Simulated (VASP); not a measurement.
Here is a VASP 6.6.1 calculation.

File POSCAR:

```
NaCaSc
1.0
   -0.0245514400      4.3534069400      0.0625168200
    4.2884725500     -0.0245514400     -0.0074730600
    2.1456892600      2.0495822500     -8.2788410600
Sc Ca Na
2 2 2
Direct
    0.4870680000      0.0045060000      0.0026390000
    0.9908110000      0.4482850000      0.0118870000
    0.3063680000      0.3471620000      0.3606270000
    0.6685960000      0.6347100000      0.6551600000
    0.1208020000      0.1572700000      0.7407500000
    0.8938010000      0.8765410000      0.2603520000
```

Contents of INCAR.step1:

```
SYSTEM = NaCaSc
PREC = Accurate ; ENCUT = 520
ISMEAR = -5 ; SIGMA = 0.1
LREAL = .False. ; LASPH = .True.
NELM = 100 ; LMAXMIX = 4
GGA = PE ; ALGO = Normal
EDIFF = 1E-4 ; LWAVE = .True.
LCHARG = .False.
```

Contents of INCAR.step2:

```
SYSTEM = NaCaSc
PREC = Accurate ; ENCUT = 520
EDIFF = 1E-6 ; ISMEAR = -1
SIGMA = 0.1 ; LREAL = .False.
LASPH = .True. ; NELM = 100
ALGO = Normal ; ISIF = 2
LWAVE = .False. ; LCHARG = .False.
LMAXMIX = 4 ; METAGGA = R2SCAN
LMIXTAU = .True. ; LORBIT = 11
ISTART = 1
```

KPOINTS

```
Automatic mesh
0
Gamma
  4 4 2
  0.5 0 0.5
```

Potentials or basis: VASP PAW PBE potentials, release 64 (Sc_sv, Ca_sv, Na_pv).

Command:

```bash
$ cat potpaw_PBE.64/Sc_sv/POTCAR potpaw_PBE.64/Ca_sv/POTCAR potpaw_PBE.64/Na_pv/POTCAR > POTCAR
$ cp INCAR.step1 INCAR
$ mpirun -np 1 vasp_std > vasp.out
$ cp INCAR.step2 INCAR
$ mpirun -np 1 vasp_std > vasp.out
```

Q: Estimate the band gap on the k mesh.

A: Zero (bands 28 and 29 overlap by 0.20 eV).

Q: Predict the largest force.

A: 1.605 eV/Å.

Q: Predict the pressure.

A: 9.4 GPa.

Stress tensor (GPa, compression positive):
```
 8.76  0.13  0.51
 0.13  9.57 -0.41
 0.51 -0.41  9.88
```

Caveat: the k points lie up to 0.38 Å⁻¹ apart; the PAW data sets were made with another functional, which shifts forces and pressure a little; tetrahedron occupations give inexact forces and stress in metals.

Timing: the r2SCAN single point behind this (6 atoms in its input) took 3.5 min (wall time) on one MPI rank of AMD EPYC 9R45 (Zen 5). The host was shared, so the time is rough.
